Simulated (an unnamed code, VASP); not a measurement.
# Two plane-wave programs on Co

File INCAR:

```
SYSTEM = Co
  PREC = Accurate
  ENCUT = 520
  EDIFF = 1E-6
  ISMEAR = -1
  SIGMA = 0.05
  LREAL = .FALSE.
  LASPH = .TRUE.
  NELM = 150
  ALGO = Normal
  ISIF = 2
  LWAVE = .FALSE.
  LCHARG = .FALSE.
  ISPIN = 2
  MAGMOM = 1.558 1.558
  LORBIT = 11
  LMAXMIX = 4
  GGA = CA
  NBANDS = 20
```

Contents of KPOINTS:

```
Automatic mesh
0
G
  15 15 8
  0 0 0
```

POSCAR

```
Co
1.0
    2.4273810165      0.0000000000      0.0000000000
   -1.2136905082      2.1021736250      0.0000000000
    0.0000000000      0.0000000000      3.9230481332
Co
2
Direct
    0.3333333333      0.6666666667      0.2500000000
    0.6666666667      0.3333333333      0.7500000000
```

Input for the unnamed code:

```yaml
crystal:
  lattice:
    - [2.4273810165, 0.0, 0.0]
    - [-1.2136905082, 2.102173625, 0.0]
    - [0.0, 0.0, 3.9230481332]
  atoms:
    - { symbol: Co, position: [0.3333333333, 0.6666666667, 0.25], spin: 1.558 }
    - { symbol: Co, position: [0.6666666667, 0.3333333333, 0.75], spin: 1.558 }
hamiltonian:
  xc: lda
  pseudopotentials:
    kind: paw
    paw:
      Co: "pseudopotentials/Co.paw"
basis:
  ecutwfc: 600
  fft_grid_basis: typed
kpoints:
  mp_grid: { grid: [15, 15, 8], shift: [0, 0, 0] }
magnetization:
  spin_polarized: true
scf:
  occupations: { method: fermi_dirac, width: 0.05 }
  lower_state_search: "off"
output:
  stress: true
  write_density: true
  write_potential: true
  elf: true
  volumetric_format: npy
```

Alike in both runs: task single point; functional LDA; k mesh 15 × 15 × 8; occupations fermi-dirac, width 0.05 eV; collinear spin.

|  | VASP | unnamed code |
| --- | --- | --- |
| version | VASP 6.6.1 | unnamed code |
| potentials or method | VASP PAW LDA potentials, release 64 (Co), cutoff 520 eV | plane waves (600 eV) with PAW, scalar-relativistic |
| valence electrons in the cell | 18 | 34 |

```csv
,VASP,unnamed code,unnamed code less VASP
pressure (GPa),-1.1,0.2,+1.29
"traceless stress, the component that is largest in VASP (GPa)",-0.65,-0.62,+0.036
net moment per atom (μB),1.49,1.52,+0.031
size of the moment on the site where the two differ most (μB),1.48,1.56,+0.082
```

LDA's correlation is that of Perdew and Zunger in VASP and of Perdew and Wang (1992) in the unnamed code. Site moments also hang on the region over which each program counts them. VASP's potentials hold 18 valence electrons a cell and the unnamed code's 34, so a difference there can come from the potentials and not from the codes.

Time and hardware:

|  | unnamed code | VASP |
| --- | --- | --- |
| wall time | 9.6 s | not given |
| run on | 2 threads | 1 core |
| processor | Arm Neoverse V1 | Intel Xeon 6975P-C (Granite Rapids) |
| launch command | `dft run input.yaml --threads 2 --pin off --max-ram 5120MiB --backend cpu --events-out ev --progress --plain --runs-dir out` | `mpirun -np 1 vasp_std > vasp.out` |

Each run was timed once on a shared host, so it is rough. A run may also have computed things that aren't shown. The unnamed code was a development build. These times show the scale of the cost.
